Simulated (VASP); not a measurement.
Wanted: the native input for a VASP 6.6.1 run.

```yaml
Task: single point
Functional: PBEsol
Potentials_or_basis: VASP PAW PBE potentials, release 64 (Zr_sv, Se, Te)
Cutoff: 520 eV
k_mesh: 12 × 12 × 1
Occupations: gaussian, width 0.01 eV
Spin: no spin polarisation
Dipole_correction: yes
Further_INCAR_settings: ALGO = Normal; EDIFF = 1e-07; NBANDS = 19
```

The structure of ZrTeSe lies in POSCAR:

```
ZrTeSe
1.0
    3.8274347994      0.0000000000      0.0000000000
   -1.9137173997      3.3146557676      0.0000000000
    0.0000000000      0.0000000000     31.6293141208
Zr Se Te
1 1 1
Direct
    0.3333333333      0.6666666667      0.2886784345
    0.6666666667      0.3333333333      0.3378524831
    0.6666666667      0.3333333333      0.2271075742
```

One way to write it, as run:

INCAR

```
SYSTEM = ZrTeSe
PREC = Accurate
ENCUT = 520
EDIFF = 1E-7
ISMEAR = 0
SIGMA = 0.01
LREAL = .False.
LASPH = .True.
NELM = 80
ALGO = Normal
ISIF = 2
LWAVE = .False.
LCHARG = .False.
LDIPOL = .True.
IDIPOL = 3
DIPOL = 0.5 0.5 0.285
GGA = PS
NBANDS = 19
```

KPOINTS

```
regular mesh
0
Gamma
  12 12 1
  0 0 0
```

Potentials or basis: VASP PAW PBE potentials, release 64 (Zr_sv, Se, Te).

The run is started by

```console
$ cat potpaw_PBE.64/Zr_sv/POTCAR potpaw_PBE.64/Se/POTCAR potpaw_PBE.64/Te/POTCAR > POTCAR
$ mpirun -np 1 vasp_std > vasp.out
```

Results of the run:

```
Largest force          : 0.196 eV/Å
Band gap on the k mesh : 0.44 eV, indirect (least direct gap 0.76 eV)
```

Caveat: the PAW data sets were made with another functional, which shifts forces and pressure a little; spin-orbit coupling is left out, which moves the levels of the heavy elements.

Run time: 3.1 min on 1 thread of Intel(R) Xeon(R) 6975P-C (Granite Rapids) (shared host), peak memory 0.57 GiB.
